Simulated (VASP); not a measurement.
Wanted: the native input for a VASP 6.6.1 run.

```yaml
Task: single point
Functional: revPBE
Dispersion: D3(BJ)
Potentials_or_basis: VASP PAW PBE potentials, release 64 (Ti_sv, H)
Cutoff: 500 eV
k_mesh: 6 × 6 × 4
Occupations: methfessel-paxton, width 0.05 eV
Spin: no spin polarisation
Dipole_correction: no
Further_INCAR_settings: ALGO = Normal; EDIFF = 1e-06; NBANDS = 21
```

The structure of TiH lies in POSCAR:

```
TiH
1.0
    2.9285555243      0.0000000000      0.0000000000
   -1.4642777621      2.5362034804      0.0000000000
    0.0000000000      0.0000000000      4.9150340895
Ti H
2 2
Direct
    0.3333333333      0.6666666667      0.0040701025
    0.6666666667      0.3333333333      0.5040701025
    0.3333333333      0.6666666667      0.3709298975
    0.6666666667      0.3333333333      0.8709298975
```

These files were run (other wordings do the same):

INCAR

```
SYSTEM = TiH
PREC = Accurate
ENCUT = 500
EDIFF = 1E-6
ISMEAR = 1
SIGMA = 0.05
LREAL = .FALSE.
LASPH = .TRUE.
NELM = 120
ALGO = Normal
ISIF = 2
LWAVE = .FALSE.
LCHARG = .FALSE.
GGA = RE
IVDW = 12
NBANDS = 21
GGA_COMPAT = .FALSE.
```

KPOINTS

```
regular mesh
0
G
  6 6 4
  0 0 0
```

Potentials or basis: VASP PAW PBE potentials, release 64 (Ti_sv, H).

Command:

```sh
$ cat potpaw_PBE.64/Ti_sv/POTCAR potpaw_PBE.64/H/POTCAR > POTCAR
$ mpirun -np 1 vasp_std > vasp.out
```

It gave:

- Pressure: 4.8 GPa
- Band gap on the k mesh: zero (band 13 reaches 9.07 eV, above the bottom of band 14 at 7.58 eV)
- Dispersion energy per atom: -0.729 eV

Caveat: the k points lie up to 0.41 Å⁻¹ apart; the PAW data sets were made with another functional, which shifts forces and pressure a little; pairwise dispersion overbinds metals, which lowers pressure and volume.

Run time: 9.3 s on 1 thread of AMD EPYC 9R45 96-Core Processor (Zen 5), on a shared host, peak memory 0.14 GiB.
